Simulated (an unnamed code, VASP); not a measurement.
# One calculation of MgO2, two programs

```
Mg O
1.0
     1.60285    0.92541    3.48703
    -1.60285    0.92541    3.48703
     0.00000   -1.85081    3.48703
Mg O
1 2
Direct
  0.00000 0.00000 0.00000
  0.42885 0.42885 0.42885
  0.57115 0.57115 0.57115
```

Alike in both runs: task single point; functional r2SCAN; k mesh 12 × 12 × 12; occupations gaussian, width 0.02 eV; no spin polarisation.

```csv
,VASP,unnamed code
version,VASP 6.6.1,unnamed code
potentials or method,"VASP PAW PBE potentials, release 64 (Mg_sv, O)","scalar-relativistic, plane waves, PAW"
plane-wave cutoff (eV),920,500
valence electrons in the cell,22,22
```

VASP gave:

| Item | Value |
| --- | --- |
| gap on the k mesh at the Fermi level (eV) | 2.98 |
| least direct gap on the mesh (eV) | 2.98 |
| pressure (GPa) | -4.0 |
| traceless stress, the component that is largest in VASP (GPa) | 0.57 |
| rms of the force components (eV/Å) | 0.020 |

Q: Estimate the unnamed code's values.

A: gap on the k mesh at the Fermi level (eV): 3.00; least direct gap on the mesh (eV): 3.00; pressure (GPa): -4.8; traceless stress, the component that is largest in VASP (GPa): -0.53; rms of the force components (eV/Å): 0.069.

VASP's potentials were made for PBE, not for r2SCAN. Atom by atom the forces differ by 0.089 eV/Å (rms over components). The functional is the same, so the differences come from potentials, cutoffs and numerics.

Run times:

- unnamed code: 35 s of wall time on 1 thread of an Intel Xeon 6975P-C (Granite Rapids), started by `dft run input.yaml --threads 1 --pin off --max-ram 2560MiB --backend cpu --events-out ev --progress --plain --runs-dir out`.

Each run was timed once on a host shared with other jobs, which can slow it. A time includes anything else that the run computed. The unnamed code was a development build. These times show the scale of the cost.
